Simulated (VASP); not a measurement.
Input of a VASP 6.6.1 run:

POSCAR

```
Fe
1.0
    0.0000000000      1.9417400000      1.9651100000
    1.4984400000      0.0000000000      1.9651100000
    1.4984400000      1.9417400000      0.0000000000
Fe
1
Direct
    0.0000000000      0.0000000000      0.0000000000
```

INCAR.step1

```
ALGO = Normal ; EDIFF = 1E-4
ENCUT = 600 ; GGA = PE
ISMEAR = 0 ; ISPIN = 2
KPAR = 4 ; LASPH = T
LCHARG = F ; LMAXMIX = 4
LREAL = F ; LWAVE = T
MAGMOM = 4.5 ; NELM = 150
PREC = Accurate ; SIGMA = 0.15
```

The input INCAR.step2:

```
ALGO = Normal ; EDIFF = 1E-6
EDIFFG = -0.005 ; ENCUT = 600
IBRION = 2 ; ISIF = 3
ISMEAR = 0 ; ISPIN = 2
ISTART = 1 ; KPAR = 4
LASPH = T ; LCHARG = F
LMAXMIX = 4 ; LMIXTAU = T
LORBIT = 11 ; LREAL = F
LWAVE = F ; MAGMOM = 4.5
METAGGA = R2SCAN ; NELM = 150
NSW = 80 ; PREC = Accurate
PSTRESS = 80.0 ; SIGMA = 0.15
```

Contents of KPOINTS:

```
k-points
0
Gamma
  16 16 16
```

Potentials or basis: VASP PAW PBE potentials, release 64 (Fe).

The run is started by

```bash
$ cat potpaw_PBE.64/Fe/POTCAR > POTCAR
$ cp INCAR.step1 INCAR
$ mpirun -np 4 vasp_std > vasp.out
$ cp INCAR.step2 INCAR
$ mpirun -np 4 vasp_std > vasp.out
```

Question: Estimate the relaxed cell.

Answer: a = 2.824 Å, b = 2.445 Å, c = 2.445 Å, α = 70.54°, β = 54.73°, γ = 54.73°.

Question: What does it give for the space group after relaxing (to 0.1 Å)?

Answer: Im-3m (No. 229).

Question: Predict the relaxed volume.

Answer: 11.25 Å³/atom.

Final structure:
```cif
data_structure
_symmetry_space_group_name_H-M 'P 1'
_symmetry_Int_Tables_number 1
_cell_length_a 2.8237
_cell_length_b 2.4450
_cell_length_c 2.4452
_cell_angle_alpha 70.538
_cell_angle_beta 54.727
_cell_angle_gamma 54.735
_cell_volume 11.25
loop_
_atom_site_label
_atom_site_type_symbol
_atom_site_fract_x
_atom_site_fract_y
_atom_site_fract_z
_atom_site_occupancy
Fe1 Fe 0.00000 0.00000 0.00000 1
```

Caveat: the cell is relaxed towards a set pressure, so the run minimises the enthalpy, not the energy; the PAW data sets were made with another functional, which shifts forces and pressure a little.

Timing: the r2SCAN cell relaxation behind this took 49 min of wall time on 4 MPI ranks of virtual AMD Turin. The host was shared with other jobs.
